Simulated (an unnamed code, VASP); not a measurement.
## GaAs in VASP and in the unnamed code

```xyz
54
Lattice="8.4051 0.0000 8.4051 8.4051 8.4051 0.0000 0.0000 8.4051 8.4051" Properties=species:S:1:pos:R:3 pbc="T T T"
Ga    0.0000    0.0000    0.0000
Ga    2.8017    2.8017    0.0000
Ga    5.6034    5.6034    0.0000
Ga    2.8017    0.0000    2.8017
Ga    5.6034    2.8017    2.8017
Ga    8.4051    5.6034    2.8017
Ga    5.6034    0.0000    5.6034
Ga    8.4051    2.8017    5.6034
Ga   11.2068    5.6034    5.6034
Ga    0.0000    2.8017    2.8017
Ga    2.8017    5.6034    2.8017
Ga    5.6034    8.4051    2.8017
Ga    2.8017    2.8017    5.6034
Ga    5.6034    5.6034    5.6034
Ga    8.4051    8.4051    5.6034
Ga    5.6034    2.8017    8.4051
Ga    8.4051    5.6034    8.4051
Ga   11.2068    8.4051    8.4051
Ga    0.0000    5.6034    5.6034
Ga    2.8017    8.4051    5.6034
Ga    5.6034   11.2068    5.6034
Ga    2.8017    5.6034    8.4051
Ga    5.6034    8.4051    8.4051
Ga    8.4051   11.2068    8.4051
Ga    5.6034    5.6034   11.2068
Ga    8.4051    8.4051   11.2068
Ga   11.2068   11.2068   11.2068
As    4.2025    4.2025    4.2025
As    7.0042    7.0042    4.2025
As    9.8059    9.8059    4.2025
As    7.0042    4.2025    7.0042
As    9.8059    7.0042    7.0042
As   12.6076    9.8059    7.0042
As    9.8059    4.2025    9.8059
As   12.6076    7.0042    9.8059
As   15.4093    9.8059    9.8059
As    4.2025    7.0042    7.0042
As    7.0042    9.8059    7.0042
As    9.8059   12.6076    7.0042
As    7.0042    7.0042    9.8059
As    9.8059    9.8059    9.8059
As   12.6076   12.6076    9.8059
As    9.8059    7.0042   12.6076
As   12.6076    9.8059   12.6076
As   15.4093   12.6076   12.6076
As    4.2025    9.8059    9.8059
As    7.0042   12.6076    9.8059
As    9.8059   15.4093    9.8059
As    7.0042    9.8059   12.6076
As    9.8059   12.6076   12.6076
As   12.6076   15.4093   12.6076
As    9.8059    9.8059   15.4093
As   12.6076   12.6076   15.4093
As   15.4093   15.4093   15.4093
```

Alike in both runs: task single point; functional LDA; k mesh 2 × 2 × 2; occupations gaussian, width 0.02 eV; no spin polarisation.

|  | VASP | unnamed code |
| --- | --- | --- |
| version | VASP 6.6.1 | unnamed code |
| potentials or method | VASP PAW LDA potentials, release 64 (Ga_d, As) | scalar-relativistic, plane waves, PAW |
| plane-wave cutoff (eV) | 500 | 420 |
| valence electrons in the cell | 486 | 756 |

|  | VASP | unnamed code | unnamed code less VASP |
| --- | --- | --- | --- |
| gap on the k mesh at the Fermi level (eV) | 0.53 | 0.48 | -0.049 |
| least direct gap on the mesh (eV) | 0.53 | 0.48 | -0.049 |
| pressure (GPa) | 0.3 | 0.0 | -0.34 |

LDA's correlation is that of Perdew and Zunger in VASP and of Perdew and Wang (1992) in the unnamed code. VASP's potentials hold 486 valence electrons a cell and the unnamed code's 756, so a difference there can come from the potentials and not from the codes.

Cost of the runs:

- unnamed code: 42 s of wall time on 8 threads of an Intel Xeon at 2.5 GHz (Skylake/Cascade Lake), started by `dft run input.yaml --threads 8 --pin off --max-ram 20480MiB --backend cpu --events-out ev --progress --plain --runs-dir out`.

Each run was timed once on a shared host, so it is rough. A time includes anything else that the run computed. The unnamed code was a development build. These times show the scale of the cost.
